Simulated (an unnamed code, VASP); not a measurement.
## CsSnBr3 in VASP and in the unnamed code

```
Cs Sn Br
1.0
     5.84115    0.00000    0.00000
     0.00000    5.84115    0.00000
     0.00000    0.00000    5.84115
Cs Sn Br
1 1 3
Direct
  0.00000 0.00000 0.00000
  0.50000 0.50000 0.50000
  0.50000 0.50000 0.00000
  0.50000 0.00000 0.50000
  0.00000 0.50000 0.50000
```

Alike in both runs: task single point; functional PBE; k mesh 4 × 4 × 4; occupations methfessel-paxton of order 1, width 0.001 eV; no spin polarisation.

|  | VASP | unnamed code |
| --- | --- | --- |
| version | VASP 6.6.1 | unnamed code |
| potentials or method | VASP PAW PBE potentials, release 64 (Cs_sv, Sn_d, Br) | plane waves |
| plane-wave cutoff (eV) | 500 | 420 |
| valence electrons in the cell | 44 | 44 |

|  | VASP | unnamed code | unnamed code less VASP |
| --- | --- | --- | --- |
| gap on the k mesh at the Fermi level (eV) | 0.50 | 0.50 | 0.000 |
| pressure (GPa) | 0.7 | 0.7 | +0.01 |

The functional is the same, so the differences come from potentials, cutoffs and numerics.

Spin-orbit coupling is off throughout.

Time and hardware:

|  | VASP | unnamed code |
| --- | --- | --- |
| wall time | not given | 1.2 s |
| run on | 1 core | 4 threads |
| processor | Intel Xeon 8259CL | Arm Neoverse V2 |
| launch command | `mpirun -np 1 vasp_std > vasp.out` | `dft run input.yaml --threads 4 --pin off --max-ram 4608MiB --backend cpu --events-out ev --progress --plain --runs-dir out` |

Each time is that of a single run on a host shared with other jobs, which can slow it. A time includes anything else that the run computed. The unnamed code was a development build. These times show the scale of the cost.
